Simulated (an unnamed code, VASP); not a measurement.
InAs: VASP beside the unnamed code

INCAR

```
SYSTEM = InAs
ALGO = Normal
DIPOL = 0.5 0.5 0.458
EDIFF = 1E-6
ENCUT = 400
GGA = PE
GGA_COMPAT = .False.
IDIPOL = 3
ISIF = 2
ISMEAR = 0
LASPH = .True.
LCHARG = .True.
LDIPOL = .True.
LELF = .True.
LREAL = .False.
LVACPOTAV = .True.
LVHAR = .True.
LWAVE = .False.
NBANDS = 86
NELM = 120
NELMDL = -8
PREC = Accurate
SIGMA = 0.1
```

The input KPOINTS:

```
k-points
0
Gamma
  2 3 1
  0 0 0
```

File POSCAR:

```
InAs
1.0
    8.7493989414      0.0000000000      0.0000000000
    0.0000000000      6.1867593228      0.0000000000
    0.0000000000      0.0000000000     24.6331492061
In As
8 8
Direct
    0.2500000000      0.5000000000      0.3247656210
    0.7500000000      0.5000000000      0.3247656210
    0.5000000000      0.0000000000      0.4135626205
    0.0000000000      0.0000000000      0.4135626205
    0.7508996476      0.5054154399      0.5075911841
    0.2495335605      0.5057223395      0.5075498867
   -0.0004942965     -0.0531026805      0.5762611784
    0.5004935294     -0.0598378845      0.5735502607
    0.5000000000      0.2500000000      0.3247656210
    0.0000000000      0.2500000000      0.3247656210
    0.7500000000      0.7500000000      0.4135626205
    0.2500000000      0.7500000000      0.4135626205
    0.0002446974      0.2562949570      0.5023815511
    0.5000709838      0.2578858026      0.5025069216
    0.2504179201      0.7266633557      0.6014402079
    0.7496538208      0.7258826363      0.6015194736
```

Input for the unnamed code:

```yaml
crystal:
  lattice:
    - [8.7493989414, 0.0, 0.0]
    - [0.0, 6.1867593228, 0.0]
    - [0.0, 0.0, 24.6331492061]
  atoms:
    - { symbol: In, position: [0.25, 0.5, 0.324765621] }
    - { symbol: In, position: [0.75, 0.5, 0.324765621] }
    - { symbol: As, position: [0.5, 0.25, 0.324765621] }
    - { symbol: As, position: [0.0, 0.25, 0.324765621] }
    - { symbol: In, position: [0.5, 0.0, 0.4135626205] }
    - { symbol: In, position: [0.0, 0.0, 0.4135626205] }
    - { symbol: As, position: [0.75, 0.75, 0.4135626205] }
    - { symbol: As, position: [0.25, 0.75, 0.4135626205] }
    - { symbol: In, position: [0.7508996476, 0.5054154399, 0.5075911841] }
    - { symbol: In, position: [0.2495335605, 0.5057223395, 0.5075498867] }
    - { symbol: As, position: [0.0002446974, 0.256294957, 0.5023815511] }
    - { symbol: As, position: [0.5000709838, 0.2578858026, 0.5025069216] }
    - { symbol: In, position: [-0.0004942965, -0.0531026805, 0.5762611784] }
    - { symbol: In, position: [0.5004935294, -0.0598378845, 0.5735502607] }
    - { symbol: As, position: [0.2504179201, 0.7266633557, 0.6014402079] }
    - { symbol: As, position: [0.7496538208, 0.7258826363, 0.6015194736] }
basis:
  ecutwfc: 420
kpoints:
  mp_grid: { grid: [2, 3, 1] }
hamiltonian:
  xc: pbe
scf:
  occupations: { method: gaussian, width: 0.1 }
output:
  forces: true
  eigenvalues: true
  write_density: true
  volumetric_format: npy
efield:
  axis: 3
  dipole_correction: true
  ramp_width: 0.04
```

Alike in both runs: task single point; functional PBE; k mesh 2 × 3 × 1; occupations gaussian, width 0.1 eV; no spin polarisation.

|  | VASP | unnamed code |
| --- | --- | --- |
| version | VASP 6.6.1 | unnamed code |
| potentials or method | VASP PAW PBE potentials, release 64 (In_d, As) | scalar-relativistic, plane waves, PAW |
| plane-wave cutoff (eV) | 400 | 420 |
| valence electrons in the cell | 144 | 224 |

```tsv
	VASP	unnamed code	unnamed code less VASP
gap on the k mesh at the Fermi level (eV)	0.48	0.49	+0.005
least direct gap on the mesh (eV)	0.48	0.49	+0.005
rms of the force components (eV/Å)	0.361	0.362	+0.0006
```

With one functional, cell and mesh, what is left measures potentials, basis and numerics. VASP's potentials hold 144 valence electrons a cell and the unnamed code's 224, so a difference there can come from the potentials and not from the codes.

Run times:

|  | VASP | unnamed code |
| --- | --- | --- |
| wall time | not given | 11 s |
| run on | 1 core | 4 threads |
| processor | virtual AMD Turin | Intel Xeon 6975P-C (Granite Rapids) |
| launch command | `mpirun -np 1 vasp_std > vasp.out` | `dft run input.yaml --threads 4 --pin off --max-ram 10240MiB --backend cpu --events-out ev --progress --plain --runs-dir out` |

Each time is that of a single run on a host shared with other jobs, which can slow it. A time includes anything else that the run computed. The unnamed code was a development build.
